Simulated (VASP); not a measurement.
# W (a cell with a defect): single point with PBE

W (a cell with a defect):

```xyz
15
Lattice="6.3200 0.0000 0.0000 0.0000 6.3200 0.0000 0.0000 0.0000 6.3200" Properties=species:S:1:pos:R:3 pbc="T T T"
W    -1.5647    1.5647   -1.5647
W     3.1600    0.0000    0.0000
W     0.0000    3.1600    0.0000
W     0.0000    0.0000    3.1600
W     1.5647    1.5647    1.5647
W     3.1600    3.1600    0.0000
W     3.1600    0.0000    3.1600
W     4.7553    1.5647    1.5647
W     0.0000    3.1600    3.1600
W     1.5647    4.7553    1.5647
W     1.5647    1.5647    4.7553
W     3.1600    3.1600    3.1600
W     4.7553    4.7553    1.5647
W     1.5647    4.7553    4.7553
W     4.7553    4.7553    4.7553
```

```yaml
Program: VASP 6.6.1
Task: single point
Functional: PBE
Potentials_or_basis: VASP PAW PBE potentials, release 64 (W_sv)
Cutoff: 400 eV
k_mesh: 3 × 3 × 3
Occupations: gaussian, width 0.15 eV
Spin: no spin polarisation
Dipole_correction: no
Further_INCAR_settings: ALGO = Normal; EDIFF = 1e-06; NBANDS = 118
```

```json
{
 "Pressure": "0.0 GPa",
 "Largest force": "0.021 eV/Å",
 "Band gap on the k mesh": "zero (bands 105 and 106 overlap by 0.01 eV)"
}
```

Forces on the atoms (eV/Å):
```
W    0.012 -0.012  0.012
W    0.000  0.000  0.000
W    0.000  0.000  0.000
W    0.000  0.000  0.000
W   -0.012 -0.012 -0.012
W    0.000  0.000  0.000
W    0.000  0.000  0.000
W    0.012 -0.012 -0.012
W    0.000  0.000  0.000
W   -0.012  0.012 -0.012
W   -0.012 -0.012  0.012
W    0.000  0.000  0.000
W    0.012  0.012 -0.012
W   -0.012  0.012  0.012
W    0.012  0.012  0.012
```

Levels at points of the mesh, in eV from the Fermi level:
| k point | band 101 | band 102 | band 103 | band 104 | band 105 | band 106 | band 107 | band 108 | band 109 | band 110 |
| --- | --- | --- | --- | --- | --- | --- | --- | --- | --- | --- |
| (0.00, 0.00, 0.00) | -0.15 | -0.15 | -0.06 | -0.06 | -0.06 | 1.06 | 1.06 | 1.06 | 1.12 | 1.12 |

It took 2.3 min on 1 thread of Intel(R) Xeon(R) Processor (Emerald Rapids) (shared host), peak memory 0.28 GiB.

Caveat: spin-orbit coupling is left out, which moves the levels of the heavy elements.
